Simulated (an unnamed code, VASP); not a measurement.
**One calculation of Nb, two programs**

POSCAR

```
Nb
1.0
   -1.5810172044      1.5810172044      1.5810172044
    1.5810172044     -1.5810172044      1.5810172044
    1.5810172044      1.5810172044     -1.5810172044
Nb
1
Direct
    0.0000000000      0.0000000000      0.0000000000
```

The input INCAR.step1:

```
ALGO = Normal
EDIFF = 1E-5
ENCUT = 550
GGA = PE
GGA_COMPAT = F
ISMEAR = -1
ISPIN = 2
LASPH = T
LCHARG = F
LMAXMIX = 4
LREAL = F
LWAVE = T
MAGMOM = 1
NBANDS = 16
NELM = 200
PREC = Accurate
SIGMA = 0.05
```

File INCAR.step2:

```
ALGO = Normal
EDIFF = 1E-6
ENCUT = 550
GGA_COMPAT = F
ISIF = 2
ISMEAR = -1
ISPIN = 2
ISTART = 1
LASPH = T
LCHARG = F
LMAXMIX = 4
LMIXTAU = T
LORBIT = 11
LREAL = F
LWAVE = F
MAGMOM = 1
METAGGA = R2SCAN
NBANDS = 16
NELM = 200
PREC = Accurate
SIGMA = 0.05
```

Contents of KPOINTS:

```
k-points
0
Gamma
  22 22 22
```

Input for the unnamed code:

```yaml
crystal:
  lattice:
    - [-1.5810172038, 1.5810172038, 1.5810172038]
    - [1.5810172038, -1.5810172038, 1.5810172038]
    - [1.5810172038, 1.5810172038, -1.5810172038]
  atoms:
    - { symbol: Nb, position: [0.0, 0.0, 0.0], spin: 1.0 }
hamiltonian:
  xc: r2scan
  pseudopotentials:
    kind: paw
    paw:
      Nb: "pseudopotentials/Nb.paw"
basis:
  ecutwfc: 500
  fft_grid_basis: typed
kpoints:
  mp_grid: { grid: [22, 22, 22], shift: [0, 0, 0] }
magnetization:
  spin_polarized: true
scf:
  occupations: { method: fermi_dirac, width: 0.05 }
output:
  stress: true
```

Alike in both runs: task single point; functional r2SCAN; k mesh 22 × 22 × 22; occupations fermi-dirac, width 0.05 eV; collinear spin.

|  | VASP | unnamed code |
| --- | --- | --- |
| version | VASP 6.6.1 | unnamed code |
| potentials or method | VASP PAW PBE potentials, release 64 (Nb_sv) | plane waves (500 eV) with PAW, scalar-relativistic |
| plane-wave cutoff (eV) | 550 | 500 |
| valence electrons in the cell | 13 | 13 |

```csv
,VASP,unnamed code,unnamed code less VASP
net moment per atom (μB),0.00,0.00,0.000
```

VASP's potentials were made for PBE, not for r2SCAN. The unnamed code's warnings: seeded moment not kept, stability check not made.
